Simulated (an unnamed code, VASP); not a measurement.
Two plane-wave programs on CaS

INCAR

```
SYSTEM = CaS
ALGO     = Normal         ! electronic algorithm
EDIFF    = 1E-6           ! SCF threshold, eV
ENCUT    = 500            ! plane-wave cutoff, eV
GGA      = PE             ! functional
GGA_COMPAT= .FALSE.      
ISIF     = 2              ! what is computed and relaxed
ISMEAR   = 0              ! smearing method
LASPH    = .TRUE.         ! aspherical terms in the spheres
LCHARG   = .FALSE.        ! write CHGCAR
LREAL    = .FALSE.        ! projectors in reciprocal space
LWAVE    = .FALSE.        ! write WAVECAR
NBANDS   = 15             ! bands
NELM     = 120            ! most SCF steps
PREC     = Accurate       ! precision mode
SIGMA    = 0.1            ! smearing width, eV
```

Contents of KPOINTS:

```
k-points
0
G
  1 1 1
  0 0 0
```

File POSCAR:

```
CaS
1.0
    0.0000000000      2.8523742917      2.8523742917
    2.8523742917      0.0000000000      2.8523742917
    2.8523742917      2.8523742917      0.0000000000
Ca S
1 1
Direct
    0.0000000000      0.0000000000      0.0000000000
    0.5000000000      0.5000000000      0.5000000000
```

Input for the unnamed code:

```yaml
crystal:
  lattice:
    - [0.0, 2.8523742917, 2.8523742917]
    - [2.8523742917, 0.0, 2.8523742917]
    - [2.8523742917, 2.8523742917, 0.0]
  atoms:
    - { symbol: Ca, position: [0.0, 0.0, 0.0] }
    - { symbol: S, position: [0.5, 0.5, 0.5] }
basis:
  ecutwfc: 420
kpoints:
  mp_grid: { grid: [1, 1, 1] }
hamiltonian:
  xc: pbe
scf:
  occupations: { method: gaussian, width: 0.1 }
  max_iter: 94
output:
  forces: true
  stress: true
  eigenvalues: true
```

Alike in both runs: task single point; functional PBE; k mesh 1 × 1 × 1; occupations gaussian, width 0.1 eV; no spin polarisation.

|  | VASP | unnamed code |
| --- | --- | --- |
| version | VASP 6.6.1 | unnamed code |
| potentials or method | VASP PAW PBE potentials, release 64 (Ca_sv, S) | scalar-relativistic, plane waves, PAW |
| plane-wave cutoff (eV) | 500 | 420 |
| valence electrons in the cell | 16 | 16 |

The unnamed code gave:

| Quantity | Value |
| --- | --- |
| gap on the k mesh at the Fermi level (eV) | 1.84 |
| least direct gap on the mesh (eV) | 1.84 |

Q: What did VASP give for the same quantities?

A: gap on the k mesh at the Fermi level (eV): 1.83; least direct gap on the mesh (eV): 1.83.

With one functional, cell and mesh, what is left measures potentials, basis and numerics.

The k mesh is coarse, so the values compare programs but aren't converged.

Time and hardware:

- unnamed code: 1.4 s of wall time on 1 thread (processor not recorded), started by `dft run input.yaml --threads 1 --pin off --max-ram 1331MiB --backend cpu --events-out ev --progress --plain --runs-dir out`.

Each run was timed once on a host shared with other jobs, which can slow it. A run may also have computed things that aren't shown. The unnamed code was a development build.
